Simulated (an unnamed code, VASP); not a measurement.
# One calculation of GaP, two programs

Contents of INCAR:

```
SYSTEM = GaP
PREC     = Accurate       ! precision mode
ENCUT    = 520            ! plane-wave cutoff, eV
EDIFF    = 1E-6           ! SCF threshold, eV
ISMEAR   = -1             ! smearing method
SIGMA    = 0.02           ! smearing width, eV
LREAL    = .False.        ! projectors in reciprocal space
LASPH    = .True.         ! aspherical terms in the spheres
NELM     = 100            ! most SCF steps
ALGO     = Normal         ! electronic algorithm
ISIF     = 2              ! what is computed and relaxed
LWAVE    = .False.        ! write WAVECAR
LCHARG   = .False.        ! write CHGCAR
GGA      = PE             ! functional
NBANDS   = 16             ! bands
```

File KPOINTS:

```
Automatic mesh
0
Gamma
  8 8 8
  0 0 0
```

File POSCAR:

```
GaP
1.0
    0.0791212476      2.7227585564      2.7227585564
    2.7227585564      0.0791212476      2.7227585564
    2.7227585564      2.7227585564      0.0791212476
Ga P
1 1
Direct
    0.0020632664      0.0020632664      0.0020632664
    0.2479367336      0.2479367336      0.2479367336
```

Input for the unnamed code:

```yaml
crystal:
  lattice:
    - [0.0791212476, 2.7227585564, 2.7227585564]
    - [2.7227585564, 0.0791212476, 2.7227585564]
    - [2.7227585564, 2.7227585564, 0.0791212476]
  atoms:
    - { symbol: Ga, position: [0.0020632664, 0.0020632664, 0.0020632664] }
    - { symbol: P, position: [0.2479367336, 0.2479367336, 0.2479367336] }
kpoints:
  mp_grid: { grid: [8, 8, 8] }
  band_path:
    path:
      - [0.0, 0.0, 0.0]
      - [-0.5, -0.5, 0.0]
      - [-0.375, -0.375, 0.25]
      - [-0.375, 0.0, 0.375]
      - [0.0, 0.0, 0.5]
      - [-0.5, -0.25, 0.25]
      - [0.0, 0.5, 0.5]
    npoints: 1
hamiltonian:
  xc: pbe
scf:
  occupations: { method: fermi_dirac, width: 0.02 }
  n_extra_bands: 4
output:
  forces: true
  stress: true
  eigenvalues: true
  write_density: true
  write_potential: true
  elf: true
  volumetric_format: npy
```

Change from the starting cell: epitaxial_111 strain -3.0%.

Alike in both runs: task single point; functional PBE; k mesh 8 × 8 × 8; occupations fermi-dirac, width 0.02 eV; no spin polarisation.

|  | VASP | unnamed code |
| --- | --- | --- |
| version | VASP 6.6.1 | unnamed code |
| potentials or method | VASP PAW PBE potentials, release 64 (Ga_d, P) | plane waves, PAW |
| plane-wave cutoff (eV) | 520 | 420 |
| valence electrons in the cell | 18 | 18 |

```tsv
	VASP	unnamed code	unnamed code less VASP
gap on the k mesh at the Fermi level (eV)	1.25	1.26	+0.002
pressure (GPa)	7.0	7.1	+0.09
traceless stress, the component that is largest in VASP (GPa)	-2.19	-2.19	-0.005
rms of the force components (eV/Å)	0.018	0.021	+0.0027
```

Atom by atom the forces differ by 0.003 eV/Å (rms over components).

Cost of the runs:

- unnamed code: 1.9 s of wall time on 2 threads of an AMD EPYC 7R13 (Zen 3), started by `dft run input.yaml --threads 2 --pin off --max-ram 29491MiB --backend cpu --events-out ev --progress --plain --runs-dir out`.

Each time is that of a single run on a shared host, so it is rough. A run may also have computed things that aren't shown. The unnamed code was a development build. These times show the scale of the cost.
